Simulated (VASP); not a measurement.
Set up this calculation in VASP 6.6.1, as the native input.

| Quantity | Value |
| --- | --- |
| Task | single point |
| Functional | HSE06 |
| Potentials or basis | VASP PAW PBE potentials, release 64 (Ir) |
| Cutoff | 520 eV |
| k mesh | 5 × 5 × 5 |
| Occupations | fermi-dirac, width 0.05 eV |
| Spin | non-collinear spin, zero start, spin-orbit coupling |
| Starting moments | [[0.0, 0.0, 0.0]] μB |
| Dipole correction | no |
| Grid for exact exchange (PRECFOCK) | Normal |
| Further INCAR settings | ALGO = Normal; EDIFF = 1e-07; NBANDS = 20 |
| Share of exact exchange | 0.25 |
| Screening parameter | 0.2079 1/Å |

Ir:

```
CELL_PARAMETERS angstrom
0.00000 1.91560 1.91560
1.91560 0.00000 1.91560
1.91560 1.91560 0.00000
ATOMIC_POSITIONS crystal
Ir 0.00000 0.00000 0.00000
```

These files were run (other wordings do the same):

POSCAR

```
Ir
1.0
    0.0000000000      1.9156000000      1.9156000000
    1.9156000000      0.0000000000      1.9156000000
    1.9156000000      1.9156000000      0.0000000000
Ir
1
Direct
    0.0000000000      0.0000000000      0.0000000000
```

INCAR.step1

```
PREC = Accurate ; ENCUT = 520
EDIFF = 1E-5 ; ISMEAR = -1
SIGMA = 0.05 ; LREAL = False
LASPH = True ; NELM = 150
ALGO = Normal ; ISIF = 2
LWAVE = True ; MAGMOM = 0 0 0
LORBIT = 11 ; LSORBIT = True
GGA_COMPAT = False ; LORBMOM = True
LMAXMIX = 4 ; NBANDS = 20
GGA = PE
```

INCAR.step2

```
PREC = Accurate ; ENCUT = 520
EDIFF = 1E-7 ; ISMEAR = -1
SIGMA = 0.05 ; LREAL = False
LASPH = True ; NELM = 150
ALGO = Normal ; ISIF = 2
LWAVE = False ; LCHARG = True
MAGMOM = 0 0 0 ; LORBIT = 11
LSORBIT = True ; GGA_COMPAT = False
LORBMOM = True ; LMAXMIX = 4
GGA = PE ; LHFCALC = True
HFSCREEN = 0.2079 ; PRECFOCK = Normal
LVHAR = True ; NBANDS = 20
ISTART = 1
```

KPOINTS

```
regular mesh
0
Gamma
  5 5 5
```

Potentials or basis: VASP PAW PBE potentials, release 64 (Ir).

Command:

```bash
$ cat potpaw_PBE.64/Ir/POTCAR > POTCAR
$ cp INCAR.step1 INCAR
$ mpirun -np 1 vasp_ncl > vasp.out
$ cp INCAR.step2 INCAR
$ mpirun -np 1 vasp_ncl > vasp.out
```

It gave:

```
Pressure                                              : 8.4 GPa
Net moment                                            : 0.00 μB per cell
Valence electrons inside the program's atomic spheres : Ir 8.45
```

Caveat: the k points lie up to 0.57 Å⁻¹ apart; the PAW data sets were made with another functional, which shifts forces and pressure a little.

Wall time 7.9 min on 1 thread of Intel(R) Xeon(R) 6975P-C (Granite Rapids), on a shared host, peak memory 0.28 GiB.
